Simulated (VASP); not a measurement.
Input of a VASP 6.6.1 run:

Contents of INCAR:

```
ALGO = Normal
EDIFF = 1E-6
ENCUT = 500
GGA = PS
GGA_COMPAT = False
ISIF = 2
ISMEAR = -1
LASPH = True
LCHARG = False
LREAL = False
LWAVE = False
NBANDS = 19
NELM = 120
PREC = Accurate
SIGMA = 0.08
```

KPOINTS

```
k-points
0
Gamma
  17 17 9
```

The input POSCAR:

```
Ti
1.0
    2.0093083521      0.0000000000      0.0000000000
   -1.0046541760      1.7401120769      0.0000000000
    0.0000000000      0.0000000000      3.8289295253
Ti
2
Direct
    0.3333333333      0.6666666667      0.2500000000
    0.6666666667      0.3333333333      0.7500000000
```

Potentials or basis: VASP PAW PBE potentials, release 64 (Ti_sv).

Run with:

```sh
$ cat potpaw_PBE.64/Ti_sv/POTCAR > POTCAR
$ mpirun -np 1 vasp_std > vasp.out
```

**Question.** Predict the band gap on the k mesh.

**Answer.** Zero (bands 12 and 13 overlap by 2.03 eV).

**Question.** Estimate the pressure.

**Answer.** 445.6 GPa.

Stress tensor (GPa, compression positive):
```
451.67   0.00   0.00
  0.00 451.67   0.00
  0.00   0.00 433.40
```

Caveat: atoms lie so close that the PAW spheres overlap strongly, which falsifies energies and pressures; the stress differs along the axes, from 433 to 452 GPa; the PAW data sets were made with another functional, which shifts forces and pressure a little.

Run time: the PBEsol single point behind this (2 atoms in its input) needed 37 s of wall time on one MPI rank of Intel Xeon (Emerald Rapids). The host was shared with other jobs, which can slow a run.
